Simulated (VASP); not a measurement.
Here is a VASP 6.6.1 calculation.

POSCAR

```
NiO
1.0
    0.0000000000      2.2406300000      2.2406300000
    2.2406300000      0.0000000000      2.2406300000
    2.2406300000      2.2406300000      0.0000000000
Ni O
1 1
Direct
    0.0000000000      0.0000000000      0.0000000000
    0.7500000000      0.7500000000      0.7500000000
```

The input INCAR.step1:

```
PREC = Accurate
ENCUT = 520
EDIFF = 1E-5
ISMEAR = -1
SIGMA = 0.05
LREAL = False
LASPH = True
NELM = 150
ALGO = Normal
ISIF = 2
LWAVE = True
LCHARG = False
ISPIN = 2
MAGMOM = 1 0
LORBIT = 11
LMAXMIX = 4
GGA = PE
NBANDS = 19
```

Contents of INCAR.step2:

```
PREC = Accurate
ENCUT = 520
EDIFF = 1E-6
ISMEAR = -1
SIGMA = 0.05
LREAL = False
LASPH = True
NELM = 150
ALGO = Normal
ISIF = 2
LWAVE = False
LCHARG = False
ISPIN = 2
MAGMOM = 1 0
LORBIT = 11
LMAXMIX = 4
GGA = PS
LHFCALC = True
AEXX = 0.25
PRECFOCK = Normal
ISTART = 1
NBANDS = 19
```

File KPOINTS:

```
regular mesh
0
Gamma
  5 5 5
```

Potentials or basis: VASP PAW PBE potentials, release 64 (Ni, O).

The run is started by

```sh
$ cat potpaw_PBE.64/Ni/POTCAR potpaw_PBE.64/O/POTCAR > POTCAR
$ cp INCAR.step1 INCAR
$ mpirun -np 1 vasp_std > vasp.out
$ cp INCAR.step2 INCAR
$ mpirun -np 1 vasp_std > vasp.out
```

(1) Estimate the pressure.

(2) Predict the band gap on the k mesh.

Answers

(1) -9.3 GPa.

(2) zero (filled and empty bands overlap).

Caveat: the k points lie up to 0.49 Å⁻¹ apart, too coarse for converged energies and pressures of a metal; the PAW data sets were made with another functional, which shifts forces and pressure a little; a cell with one magnetic atom can't hold antiferromagnetic order, which such compounds often take.

The VASP run behind this (2 atoms in its input) took 36 min on one MPI rank of AMD EPYC 7R43 (Zen 3). The host was shared, so the time is rough.
